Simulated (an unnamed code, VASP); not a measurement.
**InW4: VASP beside the unnamed code**

```
In W
1.0
     4.81144    0.00000    0.00000
     0.00000    4.81144    0.00000
     0.00000    0.00000    4.81144
In W
1 4
Cartesian
  2.4057 2.4057 2.4057
  2.4057 0.0000 0.0000
  0.0000 2.4057 0.0000
  0.0000 0.0000 2.4057
  0.0000 0.0000 0.0000
```

Alike in both runs: task relaxation of cell and atoms; functional PBE; k mesh 8 × 8 × 8; occupations gaussian, width 0.1 eV; no spin polarisation.

```csv
,VASP,unnamed code
version,VASP 6.6.1,unnamed code
potentials or method,"VASP PAW PBE potentials, release 64 (In_d, W_sv)","scalar-relativistic, plane waves, PAW"
plane-wave cutoff (eV),500,420
valence electrons in the cell,69,69
```

|  | VASP | unnamed code | unnamed code less VASP |
| --- | --- | --- | --- |
| gap on the k mesh at the Fermi level, each at its own relaxed structure (eV) | none | none | - |
| relaxed volume (Å³/atom) | 22.23 | 22.11 | -0.118 |
| relaxed length of the cell vector where the two differ most in proportion (Å) | 4.808 | 4.800 | -0.0085 |

A gap of «none» marks a metal or a gap that the smearing closes.

Spin-orbit coupling is off throughout.

How long it took:

- unnamed code: 40 s of wall time on 1 thread of an Intel Xeon at 2.7 GHz, started by `dft run input.yaml --threads 1 --pin off --max-ram 2560MiB --backend cpu --events-out ev --progress --plain --runs-dir out`.

Each time is that of a single run on a shared host, so it is rough. The unnamed code's time covers its whole relaxation, of 4 steps. The unnamed code was a development build.
